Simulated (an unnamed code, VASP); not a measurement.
Al3Se in VASP and in the unnamed code

The input INCAR:

```
SYSTEM = Al3Se
ALGO = Normal ; EDIFF = 1E-6
ENCUT = 500 ; GGA = PS
GGA_COMPAT = .FALSE. ; ISIF = 2
ISMEAR = 0 ; LASPH = .TRUE.
LCHARG = .FALSE. ; LREAL = .FALSE.
LWAVE = .FALSE. ; NBANDS = 16
NELM = 120 ; PREC = Accurate
SIGMA = 0.1
```

KPOINTS

```
k-points
0
G
  4 4 4
  0 0 0
```

File POSCAR:

```
Al3Se
1.0
    4.3255194695      0.0000000000      0.0000000000
    0.0000000000      4.3255194695      0.0000000000
    0.0000000000      0.0000000000      4.3255194695
Al Se
3 1
Direct
    0.0000000000      0.5000000000      0.5000000000
    0.5000000000      0.0000000000      0.5000000000
    0.5000000000      0.5000000000      0.0000000000
    0.0000000000      0.0000000000      0.0000000000
```

Input for the unnamed code:

```yaml
crystal:
  lattice:
    - [4.3255194695, 0.0, 0.0]
    - [0.0, 4.3255194695, 0.0]
    - [0.0, 0.0, 4.3255194695]
  atoms:
    - { symbol: Al, position: [0.0, 0.5, 0.5] }
    - { symbol: Al, position: [0.5, 0.0, 0.5] }
    - { symbol: Al, position: [0.5, 0.5, 0.0] }
    - { symbol: Se, position: [0.0, 0.0, 0.0] }
basis:
  ecutwfc: 420
kpoints:
  mp_grid: { grid: [4, 4, 4] }
hamiltonian:
  xc: pbesol
scf:
  occupations: { method: gaussian, width: 0.1 }
output:
  forces: true
  stress: true
  eigenvalues: true
```

Alike in both runs: task single point; functional PBEsol; k mesh 4 × 4 × 4; occupations gaussian, width 0.1 eV; no spin polarisation.

|  | VASP | unnamed code |
| --- | --- | --- |
| version | VASP 6.6.1 | unnamed code |
| potentials or method | VASP PAW PBE potentials, release 64 (Al, Se) | scalar-relativistic, plane waves, PAW |
| plane-wave cutoff (eV) | 500 | 420 |
| valence electrons in the cell | 15 | 25 |

```csv
,VASP,unnamed code,unnamed code less VASP
gap on the k mesh at the Fermi level (eV),none,none,-
pressure (GPa),-4.0,-4.0,-0.03
```

VASP's potentials were made for PBE, not for PBEsol. A gap of «none» marks a metal or a gap that the smearing closes. VASP's potentials hold 15 valence electrons a cell and the unnamed code's 25, so a difference there can come from the potentials and not from the codes.

The k mesh is coarse, so the values compare programs but aren't converged.
